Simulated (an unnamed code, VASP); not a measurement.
**F: VASP beside the unnamed code**

```
F
1.0
     0.00000    2.25146    2.25146
     2.25146    0.00000    2.25146
     2.25146    2.25146    0.00000
F
2
Direct
  0.87500 0.87500 0.87500
  0.12500 0.12500 0.12500
```

Alike in both runs: task single point; functional LDA; k mesh 14 × 14 × 14; occupations fermi-dirac, width 0.1 eV; no spin polarisation.

|  | VASP | unnamed code |
| --- | --- | --- |
| version | VASP 6.6.1 | unnamed code |
| potentials or method | VASP PAW LDA potentials, release 64 (F), cutoff 520 eV | all-electron LAPW, scalar-relativistic |

```tsv
	VASP	unnamed code	unnamed code less VASP
gap on the k mesh at the Fermi level (eV)	none	none	-
pressure (GPa)	7.8	8.2	+0.36
```

LDA's correlation is that of Perdew and Zunger in VASP and of Perdew and Wang (1992) in the unnamed code. A gap of «none» marks a metal or a gap that the smearing closes. The unnamed code ran all-electron here, and VASP with PAW potentials.

How long it took:

|  | VASP | unnamed code |
| --- | --- | --- |
| wall time | not given | 6.5 s |
| run on | 1 core | 1 thread |
| processor | AMD EPYC 9R45 (Zen 5) | Arm Neoverse V2 |
| launch command | `mpirun -np 1 vasp_std > vasp.out` | `dft run input.yaml --threads 1 --pin off --max-ram 2048MiB --backend cpu --events-out ev --progress --plain --runs-dir out` |

Each time is that of a single run on a shared host, so it is rough. A time includes anything else that the run computed. The unnamed code was a development build.
